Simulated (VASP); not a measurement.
# SiSbSe (P4mm) in VASP: notebook, part 2 of 2

VASP 6.6.1.

### 3 Relaxation of cell and atoms, PBE

This run uses another cell than the first one, of 23.53 Å³/atom.

Contents of INCAR:

```
PREC = Accurate ; ENCUT = 500
EDIFF = 1E-7 ; ISMEAR = 0
SIGMA = 0.2 ; LREAL = F
LASPH = T ; NELM = 120
ALGO = Normal ; ISIF = 3
LWAVE = F ; LCHARG = F
GGA = PE ; IBRION = 2
NSW = 36 ; EDIFFG = -0.08
GGA_COMPAT = F ; NELMIN = 4
```

Contents of KPOINTS:

```
Automatic mesh
0
Gamma
  6 6 3
```

Contents of POSCAR:

```
SiSbSe
1.0
    3.3708633600      0.0000000000      0.0000000000
    0.0000000000      3.3708633600      0.0000000000
    0.0000000000      0.0000000000      6.2124494800
Si Sb Se
1 1 1
Direct
    0.5000000000      0.5000000000      0.9857802300
    0.5000000000      0.5000000000      0.2868188700
    0.0000000000      0.0000000000      0.2482666000
```

Potentials or basis: VASP PAW PBE potentials, release 64 (Si, Sb, Se).

Launch:

```sh
$ cat potpaw_PBE.64/Si/POTCAR potpaw_PBE.64/Sb/POTCAR potpaw_PBE.64/Se/POTCAR > POTCAR
$ mpirun -np 1 vasp_std > vasp.out
```

OUTCAR:

```text
PREC = Accurate
   ENCUT = 500
   EDIFF = 1E-7
   ISMEAR = 0
   LREAL = F
   LASPH = T
   NELM = 120
   ISIF = 3
   GGA = PE
   IBRION = 2
   NSW = 36
   EDIFFG = -0.08
   NELMIN = 4

 ion  position               nearest neighbor table
   1  0.500  0.500  0.986-   2 1.87   3 2.89   3 2.89   3 2.89   3 2.89
   2  0.500  0.500  0.287-   1 1.87   3 2.40   3 2.40   3 2.40   3 2.40
   3  0.000  0.000  0.248-   2 2.40   2 2.40   2 2.40   2 2.40   1 2.89   1 2.89   1 2.89   1 2.89

  LATTYP: Found a simple tetragonal cell.
 ALAT       =     3.3708633600
 C/A-ratio  =     1.8429846649

  Lattice vectors:

 A1 = (   3.3708633600,   0.0000000000,   0.0000000000)
 A2 = (   0.0000000000,   3.3708633600,   0.0000000000)
 A3 = (   0.0000000000,   0.0000000000,   6.2124494800)

Analysis of symmetry for initial positions (statically):
=====================================================================
 Subroutine PRICEL returns:
 Original cell was already a primitive cell.

 Routine SETGRP: Setting up the symmetry group for a
 simple tetragonal supercell.

 Subroutine GETGRP returns: Found  8 space group operations
 (whereof  8 operations were pure point group operations)
 out of a pool of 16 trial point group operations.

The static configuration has the point symmetry C_4v.

Analysis of symmetry for dynamics (positions and initial velocities):
=====================================================================
 Subroutine PRICEL returns:
 Original cell was already a primitive cell.

 Routine SETGRP: Setting up the symmetry group for a
 simple tetragonal supercell.

 Subroutine GETGRP returns: Found  8 space group operations
 (whereof  8 operations were pure point group operations)
 out of a pool of 16 trial point group operations.

The dynamic configuration has the point symmetry C_4v.

 Subroutine INISYM returns: Found  8 space group operations
 (whereof  8 operations are pure point group operations),
 and found     1 'primitive' translations

----------------------------------------------------------------------------------------

                                     Primitive cell

  volume of cell :      70.5903

  direct lattice vectors                    reciprocal lattice vectors
     3.370863360  0.000000000  0.000000000     0.296659904  0.000000000  0.000000000
     0.000000000  3.370863360  0.000000000     0.000000000  0.296659904  0.000000000
     0.000000000  0.000000000  6.212449480     0.000000000  0.000000000  0.160967104

  length of vectors
     3.370863360  3.370863360  6.212449480     0.296659904  0.296659904  0.160967104

  position of ions in fractional coordinates (direct lattice)
     0.500000000  0.500000000  0.985780230
     0.500000000  0.500000000  0.286818870
     0.000000000  0.000000000  0.248266600

  ion indices of the primitive-cell ions
   primitive index   ion index
                 1           1
                 2           2
                 3           3

----------------------------------------------------------------------------------------

 KPOINTS: Automatic mesh

Automatic generation of k-mesh.
 Grid dimensions read from file:
 generate k-points for:    6    6    3

 Generating k-lattice:

  Cartesian coordinates                     Fractional coordinates (reciprocal lattice)
     0.049443317  0.000000000  0.000000000     0.166666667  0.000000000  0.000000000
     0.000000000  0.049443317  0.000000000     0.000000000  0.166666667  0.000000000
     0.000000000  0.000000000  0.053655701     0.000000000  0.000000000  0.333333333

  Length of vectors
     0.049443317  0.049443317  0.053655701

  Shift w.r.t. Gamma in fractional coordinates (k-lattice)
     0.000000000  0.000000000  0.000000000

 Subroutine IBZKPT returns following result:
 ===========================================

 Found     20 irreducible k-points:

 Following reciprocal coordinates:
            Coordinates               Weight
  0.000000  0.000000  0.000000      1.000000
  0.166667  0.000000  0.000000      4.000000
  0.333333  0.000000  0.000000      4.000000
  0.500000  0.000000  0.000000      2.000000
  0.166667  0.166667  0.000000      4.000000
  0.333333  0.166667  0.000000      8.000000
[... 12 lines left out ...]
  0.500000  0.333333  0.333333      8.000000
  0.500000  0.500000  0.333333      2.000000
   k-points           NKPTS =     20   k-points in BZ     NKDIM =     20   number of bands    NBANDS=     11
   number of dos      NEDOS =    301   number of ions     NIONS =      3
   total plane-waves  NPLWV =  37632
   dimension x,y,z NGX =    28 NGY =   28 NGZ =   48
   dimension x,y,z NGXF=    56 NGYF=   56 NGZF=   96
   ions per type =               1   1   1
   NGX,Y,Z   is equivalent  to a cutoff of  13.81, 13.81, 12.84 a.u.
   NGXF,Y,Z  is equivalent  to a cutoff of  27.62, 27.62, 25.69 a.u.
 SYSTEM =  unknown system
   PREC   = accura    normal or accurate (medium, high low for compatibility)
   ISTART =      0    job   : 0-new  1-cont  2-samecut
   ICHARG =      2    charge: 1-file 2-atom 10-const
   ISPIN  =      1    spin polarized calculation?
   LNONCOLLINEAR =      F non collinear calculations
   LSORBIT =      F    spin-orbit coupling
   LASPH  =      T    aspherical Exc in radial PAW
   ENCUT  =  500.0 eV  36.75 Ry    6.06 a.u.   6.15  6.15 11.33*2*pi/ulx,y,z
   NELM   =    120;   NELMIN=  4; NELMDL= -5     # of ELM steps
   EDIFF  = 0.1E-06   stopping-criterion for ELM
   LREAL  =      F    real-space projection
   EDIFFG = -.8E-01   stopping-criterion for IOM
   NSW    =     36    number of steps for IOM
   IBRION =      2    ionic relax: 0-MD 1-quasi-New 2-CG
   NFREE  =      1    steps in history (QN), initial steepest desc. (CG)
   ISIF   =      3    stress and relaxation
   ISYM   =      2    0-nonsym 1-usesym 2-fastsym
   POTIM  = 0.5000    time-step for ionic-motion
   TEBEG  =    0.0;   TEEND  =   0.0 temperature during run
   PSTRESS=    0.0 pullay stress
   NELECT =      15.0000    total number of electrons
   NUPDOWN=      -1.0000    fix difference up-down
   EMIN   =  10.00;   EMAX   =-10.00  energy-range for DOS
   EFERMI =   0.00;   METHOD = LEGACY
   ISMEAR =     0;   SIGMA  =   0.20  broadening in eV -4-tet -1-fermi 0-gaus
   EFERMI_NEDOS =   21; number of points for ismear=-14 and -15
   IALGO  =     38    algorithm
   IMIX   =      4    mixing-type and parameters
     AMIX     =   0.40;   BMIX     =  1.00
     AMIX_MAG =   1.60;   BMIX_MAG =  1.00
  volume/ion in A,a.u.               =      23.53       158.79
  Fermi-wavevector in a.u.,A,eV,Ry     =   0.976915  1.846102 12.984901  0.954363
  Thomas-Fermi vector in A             =   2.107572
   LORBIT       =      0    0 simple, 1 ext, 2 COOP (PROOUT), +10 PAW based schemes
   GGA     = PE    functional components
   LHFCALC =     F    Hartree Fock is set to
   AEXX    =    0.0000 exact exchange contribution
   IVDW    =     0    specifies the selected vdW correction
   LEPSILON=     F    determine dielectric tensor
   LRPA    =     F    only Hartree local field effects (RPA)
 conjugate gradient relaxation of ions
 non-spin polarized calculation
 Gauss-broadening in eV      SIGMA  =   0.20
  energy-cutoff  :      500.00
  volume of cell :       70.59
 maximum number of plane-waves:      1816
 NGX is ok and might be reduce to    28

--------------------------------------- Ionic step        1  -------------------------------------------

 number of electron      15.0000001 magnetization

 Free energy of the ion-electron system (eV)
  ---------------------------------------------------
  ext. energy  EPLUGINS =         0.00000000
  ---------------------------------------------------
  free energy    TOTEN  =        -1.51994287 eV

  energy without entropy =       -1.48044580  energy(sigma->0) =       -1.50019434

 E-fermi :   6.5276     XC(G=0):  -9.0966

 val. band max:        6.4757646754   @ k =   0.5000   0.3333   0.0000
 cond. band min:       6.5715571505   @ k =   0.3333   0.0000   0.0000
 fundamental gap:      0.0957924751
 Fermi energy:         6.5276372598
[... 661 lines left out ...]
 k-point    20 :       0.5000    0.5000    0.3333
  band No.  band energies     occupation
      1     -12.4608      2.00000
      2      -9.5875      2.00000
      3      -7.5922      2.00000
      4      -2.8944      2.00000
      5      -2.8944      2.00000
      6      -1.9317      1.99857
      7      -1.8857      1.99583
      8      -1.7678      1.95772
      9      -1.7678      1.95772
     10      -1.1173      0.01020
     11      -1.1173      0.01020

[... ionic steps 4 to 31 ...]

--------------------------------------- Ionic step       32  -------------------------------------------

 number of electron      14.9999998 magnetization

------------------------ aborting loop because EDIFF is reached ----------------------------------------
[... 69 lines left out ...]
--------------------------------------- Ionic step       34  -------------------------------------------

 number of electron      14.9999999 magnetization

 Free energy of the ion-electron system (eV)
  ---------------------------------------------------
  ext. energy  EPLUGINS =         0.00000000
  ---------------------------------------------------
  free energy    TOTEN  =       -12.87585199 eV

  energy without entropy =      -12.85765032  energy(sigma->0) =      -12.86675116

 E-fermi :   3.4553     XC(G=0):  -7.7574

 val. band max:        3.3354044638   @ k =   0.1667   0.0000   0.3333
 cond. band min:       3.6609568782   @ k =   0.1667   0.0000   0.3333
 fundamental gap:      0.3255524144
 Fermi energy:         3.4553352414
[... 308 lines left out ...]
  FREE ENERGIE OF THE ION-ELECTRON SYSTEM (eV)
  ---------------------------------------------------
  free  energy   TOTEN  =       -12.8758519883 eV

  energy  without entropy=      -12.8576503235  energy(sigma->0) =      -12.86675116

 reached required accuracy - stopping structural energy minimisation
```

OSZICAR:

```text
N       E                     dE             d eps       ncg     rms          rms(c)
DAV:   1     0.883782898951E+02    0.88378E+02   -0.55532E+03   440   0.104E+03
DAV:   2     0.364557224528E+01   -0.84733E+02   -0.80574E+02   553   0.189E+02
DAV:   3    -0.199898336717E+01   -0.56446E+01   -0.55417E+01   548   0.550E+01
[... 430 lines left out ...]
DAV:   5    -0.128758518601E+02    0.18744E-04   -0.88157E-05   542   0.585E-02    0.120E-02
DAV:   6    -0.128758515045E+02    0.35558E-06   -0.79432E-06   489   0.203E-02    0.491E-03
DAV:   7    -0.128758516153E+02   -0.11087E-06   -0.47111E-06   490   0.135E-02    0.243E-03
DAV:   8    -0.128758519329E+02   -0.31753E-06   -0.37309E-07   484   0.497E-03    0.917E-04
DAV:   9    -0.128758519883E+02   -0.55474E-07   -0.97247E-08   318   0.242E-03
  34 F= -.12875852E+02 E0= -.12866751E+02  d E =-.176455E-01
```

CONTCAR:

```text
SiSbSe
   1.00000000000000
     3.3788212599395506   -0.0000000000000000    0.0000000000000000
     0.0000000000000000    3.3788212599395506    0.0000000000000002
     0.0000000000000000   -0.0000000000000000    8.7621401912668802
  Si              Sb              Se
     1     1     1
Direct
     0.5000000000000000    0.5000000000000000    0.1039174654125206
     0.5000000000000000    0.5000000000000000    0.4031263727925093
     0.0000000000000000    0.0000000000000000    0.0138218617949719

  0.00000000E+00  0.00000000E+00  0.00000000E+00
  0.00000000E+00  0.00000000E+00  0.00000000E+00
  0.00000000E+00  0.00000000E+00  0.00000000E+00
```

Run time: 8.9 min. Hardware: 1 thread of Intel Xeon 8481C, shared host; peak memory 0.21 GiB.

Results:

```yaml
Free_energy: -12.8759 eV
Relaxed_volume: 33.34 Å³/atom
Relaxed_cell: a = 3.379 Å, b = 3.379 Å, c = 8.762 Å, α = 90.00°, β = 90.00°, γ = 90.00°
Space_group_after_relaxing_to_0.1_Å: P4mm (No. 99)
Pressure_after_relaxing: -0.2 GPa
Largest_force_after_relaxing: 0.052 eV/Å
Band_gap_on_the_k_mesh: zero (an odd number of electrons rules out a gap without spin polarisation)
```

Forces in eV/Å, atoms in the order of the input:
```
Si   0.000  0.000 -0.002
Sb   0.000  0.000  0.052
Se   0.000  0.000 -0.050
```

Final structure:
```xyz
3
Lattice="3.3788 0.0000 0.0000 0.0000 3.3788 0.0000 0.0000 0.0000 8.7621" Properties=species:S:1:pos:R:3 pbc="T T T"
Si    1.6894    1.6894    0.9105
Sb    1.6894    1.6894    3.5323
Se    0.0000    0.0000    0.1211
```

Levels at points of the mesh, in eV from the Fermi level:
```tsv
k point	band 3	band 4	band 5	band 6	band 7	band 8	band 9	band 10	band 11
(0.00, 0.00, 0.00)	-6.55	-3.24	-3.24	-2.28	-1.61	2.25	2.46	2.46	3.00
(0.50, 0.00, 0.00)	-8.57	-4.55	-3.28	-3.03	-1.59	1.56	2.03	2.32	3.65
(0.50, 0.50, 0.00)	-6.99	-6.99	-5.71	-2.49	-2.49	-2.24	-1.16	2.36	2.36
```

Caveat: the volume moved by over 15 % at a fixed basis, so the end points are rough; spin-orbit coupling is left out, which moves the levels of the heavy elements; this functional lacks dispersion, which binds layers or chains, so the pressure and a relaxed spacing across them are unreliable; an odd number of electrons without spin polarisation forces a metal; a magnetic or distorted state may lie lower; the relaxation stopped at a loose force limit of 0.08 eV/Å, so its end isn't a converged minimum.

The gap in the log of VASP goes by the Fermi energy; the results here count the filled bands.